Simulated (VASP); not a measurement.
Here is a VASP 6.6.1 calculation.

The input INCAR:

```
PREC = Accurate ; ENCUT = 600
EDIFF = 1E-7 ; ISMEAR = 0
SIGMA = 0.2 ; LREAL = F
LASPH = T ; NELM = 120
ALGO = Normal ; ISIF = 3
LWAVE = F ; LCHARG = F
GGA = PE ; IBRION = 2
NSW = 36 ; EDIFFG = -0.08
GGA_COMPAT = F ; NELMIN = 4
```

File KPOINTS:

```
regular mesh
0
Gamma
  4 4 4
```

The input POSCAR:

```
Si2C3
1.0
    4.3905644700      0.0000000000      0.0000000000
    0.0000000000      4.3905644700      0.0000000000
    0.0000000000      0.0000000000      4.3905644700
Si C
2 3
Direct
    0.0000000000      0.0000000000      0.0000000000
    0.5000000000      0.5000000000      0.5000000000
    0.5000000000      0.0000000000      0.0000000000
    0.0000000000      0.5000000000      0.0000000000
    0.0000000000      0.0000000000      0.5000000000
```

Potentials or basis: VASP PAW PBE potentials, release 64 (Si, C).

The run is started by

```bash
$ cat potpaw_PBE.64/Si/POTCAR potpaw_PBE.64/C/POTCAR > POTCAR
$ mpirun -np 1 vasp_std > vasp.out
```

(1) What does it give for the relaxed volume?

(2) Predict the band gap on the k mesh.

(3) Predict the space group after relaxing (to 0.1 Å).

(4) Estimate the relaxed cell.

Results:

(1) 10.60 Å³/atom.

(2) zero (bands 10 and 11 overlap by 0.71 eV).

(3) Pm-3m (No. 221).

(4) a = 3.756 Å, b = 3.756 Å, c = 3.756 Å, α = 90.00°, β = 90.00°, γ = 90.00°.

Caveat: the volume moved by over 15 % at a fixed basis, so the end points are rough; semilocal functionals underestimate gaps, and a narrow one can read as zero.

Cost: the PBE cell relaxation behind this (5 atoms in its input) took 44 s (wall time) on one MPI rank of Intel Xeon 8481C. The host was shared with other jobs, which can slow a run.
